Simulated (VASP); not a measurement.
# LiNbO3 (R3c) in VASP: notebook

Runs on LiNbO3. Level: PBE. Tasks: single point.

Program: VASP 6.6.1. These are calculated values, not measurements. Logs are shortened: lines on timing, memory, paths and dates and some standing lists are left out, and cuts for length are marked.

## 1. The cell of the first run

The structure is trigonal, space group R3c (No. 161). The conventional cell has a = 5.150 Å, b = 5.150 Å, c = 13.449 Å, α = 90.00°, β = 90.00°, γ = 120.00°. Within 2.7 Å of Li (site symmetry 3) lie 6 O at 2.02 to 2.23 Å. Within 2.5 Å of Nb (site symmetry 3) lie 6 O at 1.89 to 2.11 Å. Within 2.5 Å of O (site symmetry 1) lie 2 Nb at 1.89 to 2.11 Å and 2 Li at 2.02 to 2.23 Å.

## 2. Single point, PBE (z stretched by -3 %, then relaxed in part)

File INCAR:

```
SYSTEM = LiNbO3
PREC = Accurate ; ENCUT = 520
EDIFF = 1E-6 ; ISMEAR = -1
SIGMA = 0.02 ; LREAL = .FALSE.
LASPH = .TRUE. ; NELM = 60
ALGO = Normal ; ISIF = 2
LWAVE = .FALSE. ; LCHARG = .FALSE.
GGA = PE ; NBANDS = 45
```

File KPOINTS:

```
regular mesh
0
G
  7 7 7
  0 0 0
```

File POSCAR:

```
LiNbO3
1.0
    2.5750991265      1.4867341739      4.4831169000
   -2.5750991265      1.4867341739      4.4831169000
    0.0000000000     -2.9734683477      4.4831169000
Li Nb O
2 2 6
Direct
    0.2760421563      0.2760421563      0.2760421563
    0.7760421563      0.7760421563      0.7760421563
   -0.0041321883     -0.0041321883     -0.0041321883
    0.4958678117      0.4958678117      0.4958678117
    0.1005277462      0.3631667545      0.7136955313
    0.7136955313      0.1005277462      0.3631667545
    0.3631667545      0.7136955313      0.1005277462
    0.2136955313      0.8631667545      0.6005277462
    0.8631667545      0.6005277462      0.2136955313
    0.6005277462      0.2136955313      0.8631667545
```

Potentials or basis: VASP PAW PBE potentials, release 64 (Li_sv, Nb_sv, O).

Launch:

```console
$ cat potpaw_PBE.64/Li_sv/POTCAR potpaw_PBE.64/Nb_sv/POTCAR potpaw_PBE.64/O/POTCAR > POTCAR
$ mpirun -np 1 vasp_std > vasp.out
```

OUTCAR:

```text
SYSTEM = LiNbO3
   PREC = Accurate
   ENCUT = 520
   EDIFF = 1E-6
   ISMEAR = -1
   LREAL = .FALSE.
   LASPH = .TRUE.
   NELM = 60
   ISIF = 2
   GGA = PE

 ion  position               nearest neighbor table
   1  0.276  0.276  0.276-  10 2.02   8 2.02   9 2.02   5 2.23   6 2.23   7 2.23
   2  0.776  0.776  0.776-   6 2.02   7 2.02   5 2.02   9 2.23  10 2.23   8 2.23
   3  0.996  0.996  0.996-   6 1.89   5 1.89   7 1.89   8 2.11  10 2.11   9 2.11
   4  0.496  0.496  0.496-  10 1.89   9 1.89   8 1.89   7 2.11   6 2.11   5 2.11
   5  0.101  0.363  0.714-   3 1.89   2 2.02   4 2.11   1 2.23
   6  0.714  0.101  0.363-   3 1.89   2 2.02   4 2.11   1 2.23
   7  0.363  0.714  0.101-   3 1.89   2 2.02   4 2.11   1 2.23
   8  0.214  0.863  0.601-   4 1.89   1 2.02   3 2.11   2 2.23
   9  0.863  0.601  0.214-   4 1.89   1 2.02   3 2.11   2 2.23
  10  0.601  0.214  0.863-   4 1.89   1 2.02   3 2.11   2 2.23

  LATTYP: Found a trigonal (rhomboedric) cell.
 ALAT       =     5.3795772282
 COS(alpha) =     0.5417298122

  Lattice vectors:

 A1 = (   2.5750991265,   1.4867341739,   4.4831169000)
 A2 = (  -2.5750991265,   1.4867341739,   4.4831169000)
 A3 = (   0.0000000000,  -2.9734683477,   4.4831169000)

Analysis of symmetry for initial positions (statically):
=====================================================================
 Subroutine PRICEL returns:
 Original cell was already a primitive cell.

 Routine SETGRP: Setting up the symmetry group for a
 trigonal (rhombohedral) supercell.

 Subroutine GETGRP returns: Found  6 space group operations
 (whereof  3 operations were pure point group operations)
 out of a pool of 12 trial point group operations.

The static configuration has the point symmetry C_3 .
 The point group associated with its full space group is C_3v.

Analysis of symmetry for dynamics (positions and initial velocities):
=====================================================================
 Subroutine PRICEL returns:
 Original cell was already a primitive cell.

 Routine SETGRP: Setting up the symmetry group for a
 trigonal (rhombohedral) supercell.

 Subroutine GETGRP returns: Found  6 space group operations
 (whereof  3 operations were pure point group operations)
 out of a pool of 12 trial point group operations.

The dynamic configuration has the point symmetry C_3 .
 The point group associated with its full space group is C_3v.

 Subroutine INISYM returns: Found  6 space group operations
 (whereof  3 operations are pure point group operations),
 and found     1 'primitive' translations

----------------------------------------------------------------------------------------

                                     Primitive cell

  volume of cell :     102.9814

  direct lattice vectors                    reciprocal lattice vectors
     2.575099127  1.486734174  4.483116900     0.194167283  0.112102533  0.074353032
    -2.575099127  1.486734174  4.483116900    -0.194167283  0.112102533  0.074353032
     0.000000000 -2.973468348  4.483116900     0.000000000 -0.224205066  0.074353032

  length of vectors
     5.379577228  5.379577228  5.379577228     0.236212372  0.236212372  0.236212372

  position of ions in fractional coordinates (direct lattice)
     0.276042156  0.276042156  0.276042156
     0.776042156  0.776042156  0.776042156
     0.995867812  0.995867812  0.995867812
     0.495867812  0.495867812  0.495867812
     0.100527746  0.363166754  0.713695531
     0.713695531  0.100527746  0.363166755
     0.363166754  0.713695531  0.100527746
     0.213695531  0.863166755  0.600527746
     0.863166755  0.600527746  0.213695531
     0.600527746  0.213695531  0.863166755

  ion indices of the primitive-cell ions
   primitive index   ion index
                 1           1
                 2           2
                 3           3
                 4           4
                 5           5
                 6           6
                 7           7
                 8           8
                 9           9
                10          10

----------------------------------------------------------------------------------------

 KPOINTS: regular mesh

Automatic generation of k-mesh.
 Grid dimensions read from file:
 generate k-points for:    7    7    7

 Generating k-lattice:

  Cartesian coordinates                     Fractional coordinates (reciprocal lattice)
     0.027738183  0.016014648  0.010621862     0.142857143 -0.000000000  0.000000000
    -0.027738183  0.016014648  0.010621862    -0.000000000  0.142857143  0.000000000
     0.000000000 -0.032029295  0.010621862     0.000000000  0.000000000  0.142857143

  Length of vectors
     0.033744625  0.033744625  0.033744625

  Shift w.r.t. Gamma in fractional coordinates (k-lattice)
     0.000000000  0.000000000  0.000000000

 Subroutine IBZKPT returns following result:
 ===========================================

 Found     44 irreducible k-points:

 Following reciprocal coordinates:
            Coordinates               Weight
  0.000000  0.000000  0.000000      1.000000
  0.142857 -0.000000  0.000000      6.000000
  0.285714 -0.000000  0.000000      6.000000
  0.428571 -0.000000  0.000000      6.000000
  0.142857  0.142857  0.000000      6.000000
  0.285714  0.142857  0.000000     12.000000
[... 16 lines left out ...]
  0.285714  0.285714  0.142857      6.000000
  0.428571  0.285714  0.142857     12.000000
 [... further k-points ...]
   k-points           NKPTS =     44   k-points in BZ     NKDIM =     44   number of bands    NBANDS=     45
   number of dos      NEDOS =    301   number of ions     NIONS =     10
   total plane-waves  NPLWV =  64000
   dimension x,y,z NGX =    40 NGY =   40 NGZ =   40
   dimension x,y,z NGXF=    80 NGYF=   80 NGZF=   80
   ions per type =               2   2   6
   NGX,Y,Z   is equivalent  to a cutoff of  12.36, 12.36, 12.36 a.u.
   NGXF,Y,Z  is equivalent  to a cutoff of  24.72, 24.72, 24.72 a.u.
 SYSTEM =  LiNbO3
   PREC   = accura    normal or accurate (medium, high low for compatibility)
   ISTART =      0    job   : 0-new  1-cont  2-samecut
   ICHARG =      2    charge: 1-file 2-atom 10-const
   ISPIN  =      1    spin polarized calculation?
   LNONCOLLINEAR =      F non collinear calculations
   LSORBIT =      F    spin-orbit coupling
   LASPH  =      T    aspherical Exc in radial PAW
   ENCUT  =  520.0 eV  38.22 Ry    6.18 a.u.  10.00 10.00 10.00*2*pi/ulx,y,z
   NELM   =     60;   NELMIN=  2; NELMDL= -5     # of ELM steps
   EDIFF  = 0.1E-05   stopping-criterion for ELM
   LREAL  =      F    real-space projection
   EDIFFG = 0.1E-04   stopping-criterion for IOM
   NSW    =      0    number of steps for IOM
   IBRION =     -1    ionic relax: 0-MD 1-quasi-New 2-CG
   NFREE  =      0    steps in history (QN), initial steepest desc. (CG)
   ISIF   =      2    stress and relaxation
   ISYM   =      2    0-nonsym 1-usesym 2-fastsym
   POTIM  = 0.5000    time-step for ionic-motion
   TEBEG  =    0.0;   TEEND  =   0.0 temperature during run
   PSTRESS=    0.0 pullay stress
   NELECT =      68.0000    total number of electrons
   NUPDOWN=      -1.0000    fix difference up-down
   EMIN   =  10.00;   EMAX   =-10.00  energy-range for DOS
   EFERMI =   0.00;   METHOD = LEGACY
   ISMEAR =    -1;   SIGMA  =   0.02  broadening in eV -4-tet -1-fermi 0-gaus
   EFERMI_NEDOS =   21; number of points for ismear=-14 and -15
   IALGO  =     38    algorithm
   IMIX   =      4    mixing-type and parameters
     AMIX     =   0.40;   BMIX     =  1.00
     AMIX_MAG =   1.60;   BMIX_MAG =  1.00
  volume/ion in A,a.u.               =      10.30        69.50
  Fermi-wavevector in a.u.,A,eV,Ry     =   1.425580  2.693956 27.650827  2.032278
  Thomas-Fermi vector in A             =   2.545949
   LORBIT       =      0    0 simple, 1 ext, 2 COOP (PROOUT), +10 PAW based schemes
   GGA     = PE    functional components
   LHFCALC =     F    Hartree Fock is set to
   AEXX    =    0.0000 exact exchange contribution
   IVDW    =     0    specifies the selected vdW correction
   LEPSILON=     F    determine dielectric tensor
   LRPA    =     F    only Hartree local field effects (RPA)
 non-spin polarized calculation
  energy-cutoff  :      520.00
  volume of cell :      102.98
 maximum number of plane-waves:      2810
   NGX = 19   NGY = 19   NGZ = 19

 number of electron      67.9999994 magnetization

 Free energy of the ion-electron system (eV)
  ---------------------------------------------------
  ext. energy  EPLUGINS =         0.00000000
  ---------------------------------------------------
  free energy    TOTEN  =       -79.87665272 eV

  energy without entropy =      -79.87665272  energy(sigma->0) =      -79.87665272

 E-fermi :   4.3192     XC(G=0): -10.9838

 val. band max:        3.8316614533   @ k =   0.1429   0.1429   0.1429
 cond. band min:       7.4193961549   @ k =  -0.4286   0.2857   0.0000
 fundamental gap:      3.5877347015
 Fermi energy:         4.3191881239

 k-point     1 :       0.0000    0.0000    0.0000
  band No.  band energies     occupation
      1     -50.3167      2.00000
      2     -50.2989      2.00000
      3     -38.5749      2.00000
      4     -38.5717      2.00000
      5     -26.6282      2.00000
      6     -26.6282      2.00000
[... 37 lines left out ...]
     44      13.8701      0.00000
     45      13.8770      0.00000

 k-point     2 :       0.1429   -0.0000    0.0000
  band No.  band energies     occupation
      1     -50.3158      2.00000
      2     -50.2998      2.00000
      3     -38.5748      2.00000
      4     -38.5719      2.00000
      5     -26.6211      2.00000
      6     -26.6198      2.00000
[... 1048 lines left out ...]
 k-point    24 :       0.4286    0.2857    0.1429
  band No.  band energies     occupation
      1     -50.3119      2.00000
      2     -50.3036      2.00000
      3     -38.5742      2.00000
      4     -38.5727      2.00000
      5     -26.6277      2.00000
      6     -26.5753      2.00000
[... 37 lines left out ...]
     44      13.2697      0.00000
     45      13.7293      0.00000

 [... further k-points ...]

------------------------ aborting loop because EDIFF is reached ----------------------------------------

  FORCE on cell =-STRESS in cart. coord.  units (eV):
  Direction    XX          YY          ZZ          XY          YZ          ZX
  --------------------------------------------------------------------------------------
  -------------------------------------------------------------------------------------
  Total        3.0367601      3.0367601      6.6875565      0.0000000      0.0000000      0.0000000
  in kB       47.2457209     47.2457209    104.0445784      0.0000000      0.0000000      0.0000000
  external PRESSURE =      66.1786734 kB  Pullay stress =       0.0000000 kB

 VOLUME and BASIS-vectors are now :
 -----------------------------------------------------------------------------
  energy-cutoff  :      520.00
  volume of cell :      102.98
      direct lattice vectors                 reciprocal lattice vectors
     2.575099127  1.486734174  4.483116900     0.194167283  0.112102533  0.074353032
    -2.575099127  1.486734174  4.483116900    -0.194167283  0.112102533  0.074353032
     0.000000000 -2.973468348  4.483116900     0.000000000 -0.224205066  0.074353032

 POSITION                                       TOTAL-FORCE (eV/Angst)
 -----------------------------------------------------------------------------------
      0.00000      0.00000      3.71259        -0.000000     -0.000000     -0.000549
      0.00000      0.00000     10.43726        -0.000000     -0.000000     -0.000549
      0.00000      0.00000     13.39378        -0.000000     -0.000000     -0.014038
      0.00000      0.00000      6.66910        -0.000000     -0.000000     -0.014038
     -0.67632     -1.43276      5.27838         0.014262     -0.008395      0.004862
      1.57897      0.13067      5.27838         0.000139      0.016549      0.004862
     -0.90265      1.30209      5.27838        -0.014401     -0.008154      0.004862
     -1.67245     -0.18464      7.51994         0.014401     -0.008154      0.004862
      0.67632      1.54071      7.51994        -0.014262     -0.008395      0.004862
      0.99613     -1.35607      7.51994        -0.000139      0.016549      0.004862
 -----------------------------------------------------------------------------------
    total drift:                               -0.000000     -0.000000      0.000563

  FREE ENERGIE OF THE ION-ELECTRON SYSTEM (eV)
  ---------------------------------------------------
  free  energy   TOTEN  =       -79.8766527249 eV

  energy  without entropy=      -79.8766527249  energy(sigma->0) =      -79.87665272
```

It took 3.2 min on 1 thread of Intel Xeon Platinum 8559C (Emerald Rapids), shared host; peak memory 0.33 GiB.

Results:

| Item | Value |
| --- | --- |
| Free energy | -79.8767 eV |
| Largest force | 0.017 eV/Å |
| Band gap on the k mesh | 3.59 eV (least direct gap 3.68 eV) |

Forces on the atoms (eV/Å):
```
Li   0.000  0.000 -0.001
Li   0.000  0.000 -0.001
Nb   0.000  0.000 -0.014
Nb   0.000  0.000 -0.014
O    0.014 -0.008  0.005
O    0.000  0.017  0.005
O   -0.014 -0.008  0.005
O    0.014 -0.008  0.005
O   -0.014 -0.008  0.005
O    0.000  0.017  0.005
```

Caveat: the cell differs from its parent crystal (z stretched by -3 %, then relaxed in part); the cutoff is under 1.25 times the usual one of these potentials, so pressure, stress and relaxed cells hold a basis-set (Pulay) error.

## 3. Single point, PBE

This run uses another cell than the first one, of 10.62 Å³/atom.

File INCAR:

```
  PREC = Accurate
  ENCUT = 520
  EDIFF = 1E-7
  ISMEAR = -1
  SIGMA = 0.02
  LREAL = F
  LASPH = T
  NELM = 60
  ALGO = Normal
  ISIF = 2
  LWAVE = F
  LCHARG = T
  GGA = PE
  LELF = T
  LVHAR = T
  NBANDS = 45
```

File KPOINTS:

```
regular mesh
0
Gamma
  7 7 7
```

File POSCAR:

```
LiNbO3
1.0
    2.5750991265      1.4867341739      4.6217700000
   -2.5750991265      1.4867341739      4.6217700000
    0.0000000000     -2.9734683477      4.6217700000
Li Nb O
2 2 6
Direct
    0.2776610929      0.2776610929      0.2776610929
    0.7776610929      0.7776610929      0.7776610929
   -0.0043678068     -0.0043678068     -0.0043678068
    0.4956321932      0.4956321932      0.4956321932
    0.1025704477      0.3585432968      0.7148929694
    0.7148929694      0.1025704477      0.3585432968
    0.3585432968      0.7148929694      0.1025704477
    0.2148929694      0.8585432968      0.6025704477
    0.8585432968      0.6025704477      0.2148929694
    0.6025704477      0.2148929694      0.8585432968
```

Potentials or basis: VASP PAW PBE potentials, release 64 (Li_sv, Nb_sv, O).

Launch:

```console
$ cat potpaw_PBE.64/Li_sv/POTCAR potpaw_PBE.64/Nb_sv/POTCAR potpaw_PBE.64/O/POTCAR > POTCAR
$ mpirun -np 1 vasp_std > vasp.out
```

Wall time 4.1 min (1 thread of Intel Xeon Platinum 8559C (Emerald Rapids), shared host); peak memory 0.34 GiB.

The run converged. Its results:

```yaml
Free_energy: -80.0164 eV
Largest_force: 0.024 eV/Å
Band_gap_on_the_k_mesh: 3.56 eV (least direct gap 3.62 eV)
```

Forces in eV/Å, atoms in the order of the input:
```
Li   0.000  0.000 -0.013
Li   0.000  0.000 -0.013
Nb   0.000  0.000 -0.024
Nb   0.000  0.000 -0.024
O    0.008 -0.006  0.012
O    0.001  0.010  0.012
O   -0.009 -0.004  0.012
O    0.009 -0.004  0.012
O   -0.008 -0.006  0.012
O   -0.001  0.010  0.012
```

Levels at points of the mesh, in eV from the valence-band top:
| k point | band 32 | band 33 | band 34 | band 35 | band 36 | band 37 |
| --- | --- | --- | --- | --- | --- | --- |
| (0.00, 0.00, 0.00) | -0.53 | -0.01 | -0.01 | 3.61 | 3.61 | 4.04 |

Caveat: the cutoff is under 1.25 times the usual one of these potentials, so pressure, stress and relaxed cells hold a basis-set (Pulay) error.
